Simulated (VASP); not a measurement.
# Al3Ni2 in VASP: single point with PBE

Aim: the single point of Al3Ni2 with PBE.

All numbers are computed with VASP 6.6.1; they aren't measurements. Logs are shortened: lines on timing, memory, paths and dates and some standing lists are left out, and cuts for length are marked.

## (1) The cell of the first run

The typed cell holds 20 atoms: a = 6.393 Å, b = 6.393 Å, c = 7.091 Å, α = 90.07°, β = 89.93°, γ = 100.80°.

## (2) Single point, PBE

INCAR reads:

```
ALGO = Normal
EDIFF = 1E-6
ENCUT = 600
GGA = PE
GGA_COMPAT = F
ISIF = 2
ISMEAR = 0
LASPH = T
LCHARG = F
LREAL = F
LWAVE = F
NBANDS = 74
NELM = 120
PREC = Accurate
SIGMA = 0.1
```

KPOINTS reads:

```
k-points
0
Gamma
  5 5 5
```

POSCAR reads:

```
Al3Ni2
1.0
    4.0749890000     -0.0039880000     -4.9254010000
    4.0750790000      0.0038540000      4.9254810000
    0.0001010000     -7.0912210000     -0.0054550000
Al Ni
12 8
Direct
    0.5221185097      0.4977134738      0.9915879179
    0.2699740889      0.2295689234      0.5207234099
    0.0018009964      0.9774385321      0.9915850976
    0.9139598245      0.5855977409      0.2029016210
    0.6863632480      0.3504311129      0.6541234224
    0.4348025428      0.0647225750      0.1454759278
    0.1491183786      0.8131835776      0.6541341142
    0.3620106138      0.7122436079      0.3533680200
    0.0682608807      0.4312659228      0.8241210821
    0.7872678743      0.1375040638      0.3533656707
    0.5708926682      0.9286368585      0.8058660377
    0.1753242710      0.3242040462      0.1794539718
    0.7484093990      0.7511220170      0.4941065040
    0.9235423729      0.0806692687      0.6685963034
    0.6758372867      0.8236820010      0.1534414925
    0.4188649569      0.5759903812      0.6686070022
    0.0819984839      0.9443437804      0.3262094075
    0.8206853654      0.6788596787      0.8273399053
    0.5552038442      0.4175383660      0.3262052178
    0.3154703426      0.1840735924      0.8460300420
```

Potentials or basis: VASP PAW PBE potentials, release 64 (Al, Ni).

On the command line:

```sh
> cat potpaw_PBE.64/Al/POTCAR potpaw_PBE.64/Ni/POTCAR > POTCAR
> mpirun -np 1 vasp_std > vasp.out
```

OUTCAR:

```text
EDIFF = 1E-6
   ENCUT = 600
   GGA = PE
   ISIF = 2
   ISMEAR = 0
   LASPH = T
   LREAL = F
   NELM = 120
   PREC = Accurate

 ion  position               nearest neighbor table
   1  0.522  0.498  0.992-  18 2.35  20 2.42  15 2.42  19 2.45  16 2.46  12 2.64   5 2.84   4 2.88
                             6 2.93  11 3.02   9 3.09   8 3.17
   2  0.270  0.230  0.521-  20 2.35  19 2.42  17 2.42  14 2.47  16 2.47  12 2.59   7 2.79   5 2.79
                             9 2.93   6 3.12   8 3.26  10 3.26
   3  0.002  0.977  0.992-  18 2.35  20 2.42  15 2.42  17 2.45  14 2.46  12 2.64   7 2.84   4 2.88
                             6 2.93  11 3.02   9 3.09  10 3.17
   4  0.914  0.586  0.203-  15 2.37  17 2.50  19 2.50  12 2.58  13 2.63  18 2.82   3 2.88   1 2.88
                             8 3.02  10 3.02   9 3.08
   5  0.686  0.350  0.654-  16 2.44  18 2.44  14 2.50  19 2.54  10 2.67   9 2.69  13 2.76  20 2.77
                             2 2.79   1 2.84  11 2.87
   6  0.435  0.065  0.145-  15 2.38  20 2.43  12 2.57  17 2.58  19 2.58  10 2.66   8 2.66  11 2.75
                             1 2.93   3 2.93   2 3.12
   7  0.149  0.813  0.654-  14 2.44  18 2.44  16 2.50  17 2.54   8 2.67   9 2.69  13 2.76  20 2.77
                             2 2.79   3 2.84  11 2.87
   8  0.362  0.712  0.353-  19 2.45  15 2.45  16 2.45  17 2.54  13 2.63   6 2.66   7 2.67  12 2.83
                             4 3.02   1 3.17   2 3.26
   9  0.068  0.431  0.824-  18 2.44  20 2.44  16 2.51  14 2.51   5 2.69   7 2.69  12 2.73   2 2.93
[... 9 lines left out ...]
  14  0.924  0.081  0.669-   7 2.44  10 2.45   3 2.46   2 2.47  11 2.48   5 2.50   9 2.51  13 2.52
                            18 2.77  20 2.77  17 2.83
  15  0.676  0.824  0.153-   4 2.37   6 2.38   3 2.42   1 2.42   8 2.45  10 2.45  13 2.52  11 2.67
                            18 2.72  19 2.84  17 2.84
  16  0.419  0.576  0.669-   5 2.44   8 2.45   1 2.46   2 2.47  11 2.48   7 2.50   9 2.51  13 2.52
                            18 2.77  20 2.77  19 2.83
  17  0.082  0.944  0.326-   2 2.42  10 2.45   3 2.45   4 2.50   7 2.54   8 2.54  13 2.55   6 2.58
                            12 2.61  14 2.83  15 2.84
  18  0.821  0.679  0.827-   1 2.35   3 2.35   9 2.44   7 2.44   5 2.44  11 2.47  13 2.47  15 2.72
                            14 2.77  16 2.77   4 2.82
  19  0.555  0.418  0.326-   2 2.42   8 2.45   1 2.45   4 2.50   5 2.54  10 2.54  13 2.55   6 2.58
                            12 2.61  16 2.83  15 2.84
  20  0.315  0.184  0.846-   2 2.35   1 2.42   3 2.42   6 2.43   9 2.44  11 2.53  12 2.74   5 2.77
                             7 2.77  16 2.77  14 2.77

  LATTYP: Found a base centered monoclinic cell.
 ALAT       =    32.7995940552
 B/A-ratio  =     0.2484807583
 C/A-ratio  =     0.3703330037
 COS(beta)  =    -0.9845089818

  Lattice vectors:

 A1 = (   4.0750680000,   7.1029170000,  14.7818180000)
 A2 = (  -4.0750000000,   7.1030510000,  14.7817380000)
 A3 = (   0.0000110000,  -7.0990630000,  -9.8563370000)

Analysis of symmetry for initial positions (statically):
[... 177 lines left out ...]
   EFERMI_NEDOS =   21; number of points for ismear=-14 and -15
   IALGO  =     38    algorithm
   IMIX   =      4    mixing-type and parameters
     AMIX     =   0.40;   BMIX     =  1.00
     AMIX_MAG =   1.60;   BMIX_MAG =  1.00
  volume/ion in A,a.u.               =      14.23        96.05
  Fermi-wavevector in a.u.,A,eV,Ry     =   1.213720  2.293598 20.042959  1.473116
  Thomas-Fermi vector in A             =   2.349163
   LORBIT       =      0    0 simple, 1 ext, 2 COOP (PROOUT), +10 PAW based schemes
   GGA     = PE    functional components
   LHFCALC =     F    Hartree Fock is set to
   AEXX    =    0.0000 exact exchange contribution
   IVDW    =     0    specifies the selected vdW correction
   LEPSILON=     F    determine dielectric tensor
   LRPA    =     F    only Hartree local field effects (RPA)
 non-spin polarized calculation
 Gauss-broadening in eV      SIGMA  =   0.10
  energy-cutoff  :      600.00
  volume of cell :      284.66
 maximum number of plane-waves:      9541
 NGX is ok and might be reduce to    54
   NGX = 25   NGY = 25   NGZ = 29

 number of electron     115.9999984 magnetization

 Free energy of the ion-electron system (eV)
  ---------------------------------------------------
  ext. energy  EPLUGINS =         0.00000000
  ---------------------------------------------------
  free energy    TOTEN  =       -98.13400696 eV

  energy without entropy =      -98.09743365  energy(sigma->0) =      -98.11572030

 E-fermi :   8.0784     XC(G=0): -11.0112

 val. band max:        8.0757542216   @ k =   0.4000   0.4000   0.4000
 cond. band min:       8.0819801573   @ k =  -0.0000   0.2000  -0.2000
 fundamental gap:      0.0062259357
 Fermi energy:         8.0784223484

 k-point     1 :       0.0000    0.0000    0.0000
  band No.  band energies     occupation
      1      -2.3124      2.00000
      2       0.2594      2.00000
      3       0.8176      2.00000
      4       1.0292      2.00000
      5       1.0664      2.00000
      6       1.5807      2.00000
[... 1741 lines left out ...]
     69      11.3502      0.00000
     70      11.8170      0.00000

 [... further k-points ...]

 [bands above 70 left out]

------------------------ aborting loop because EDIFF is reached ----------------------------------------

  FORCE on cell =-STRESS in cart. coord.  units (eV):
  Direction    XX          YY          ZZ          XY          YZ          ZX
  --------------------------------------------------------------------------------------
  -------------------------------------------------------------------------------------
  Total        0.0801143      0.4612168     -0.4712251      0.0030948     -0.1499575     -0.0028393
  in kB        0.4509137      2.5959037     -2.6522342      0.0174190     -0.8440180     -0.0159804
  external PRESSURE =       0.1315277 kB  Pullay stress =       0.0000000 kB

 VOLUME and BASIS-vectors are now :
 -----------------------------------------------------------------------------
  energy-cutoff  :      600.00
  volume of cell :      284.66
      direct lattice vectors                 reciprocal lattice vectors
     4.074989000 -0.003988000 -4.925401000     0.122699361  0.000079839 -0.101514937
     4.075079000  0.003854000  4.925481000     0.122697365 -0.000076342  0.101512693
     0.000101000 -7.091221000 -0.005455000    -0.000002320 -0.141019524  0.000112262

 POSITION                                       TOTAL-FORCE (eV/Angst)
 -----------------------------------------------------------------------------------
      4.15595     -7.03173     -0.12557         0.023189      0.023047      0.008125
      2.03571     -3.69276     -0.20183        -0.000022     -0.044921     -0.021461
      3.99058     -7.02779      4.80008        -0.023220      0.022993      0.007906
      6.11075     -1.44021     -1.61837        -0.000142      0.037229      0.052095
      4.22502     -4.63992     -1.65814         0.011355     -0.017011     -0.005328
      2.03558     -1.03309     -1.82358        -0.000010      0.015539     -0.013014
[... 12 lines left out ...]
      3.96398     -2.31380     -0.67980        -0.026244      0.027312      0.012631
      2.03574     -5.99993     -0.65178        -0.000155     -0.015880      0.005697
 -----------------------------------------------------------------------------------
    total drift:                               -0.000117     -0.000830      0.000572

  FREE ENERGIE OF THE ION-ELECTRON SYSTEM (eV)
  ---------------------------------------------------
  free  energy   TOTEN  =       -98.1340069615 eV

  energy  without entropy=      -98.0974336465  energy(sigma->0) =      -98.11572030
```

stdout:

```text
POSCAR found type information on POSCAR AlNi
 POSCAR found :  2 types and      20 ions
 scaLAPACK will be used
 -----------------------------------------------------------------------------
|                                                                             |
|                                                                             |
|     You have a (more or less) 'large supercell' and for larger cells it     |
|     might be more efficient to use real-space projection operators.         |
|     Therefore, try LREAL= Auto in the INCAR file.                           |
|     Mind: For very accurate calculation, you might also keep the            |
|     reciprocal projection scheme (i.e. LREAL=.FALSE.).                      |
|                                                                             |
 -----------------------------------------------------------------------------

 LDA part: xc-table for (Slater+PW92), standard interpolation
 POSCAR, INCAR and KPOINTS ok, starting setup
 FFT: planning ... GRIDC
 FFT: planning ... GRID_SOFT
 FFT: planning ... GRID
 WAVECAR not read
 entering main loop
```

Wall time 1.6 h (1 thread of Intel Xeon 8259CL, shared host); peak memory 1.2 GiB.

Results:

- Free energy: -98.1340 eV
- Pressure: 0.0 GPa
- Largest force: 0.095 eV/Å
- Band gap on the k mesh: zero (bands 58 and 59 overlap by 1.40 eV)

Forces on the atoms (eV/Å):
```
Al   0.023  0.023  0.008
Al   0.000 -0.045 -0.021
Al  -0.023  0.023  0.008
Al   0.000  0.037  0.052
Al   0.011 -0.017 -0.005
Al   0.000  0.016 -0.013
Al  -0.011 -0.017 -0.005
Al   0.018 -0.022 -0.024
Al   0.000  0.019  0.032
Al  -0.018 -0.022 -0.024
Al   0.000  0.008  0.005
Al   0.000  0.024 -0.013
Ni   0.000 -0.034 -0.002
Ni   0.055  0.010  0.000
Ni   0.000  0.035  0.010
Ni  -0.055  0.010  0.000
Ni   0.026  0.027  0.013
Ni   0.000 -0.087 -0.038
Ni  -0.026  0.027  0.013
Ni   0.000 -0.016  0.006
```

Spin polarisation is off, so any magnetic state and its effect on volume and gap are missing.
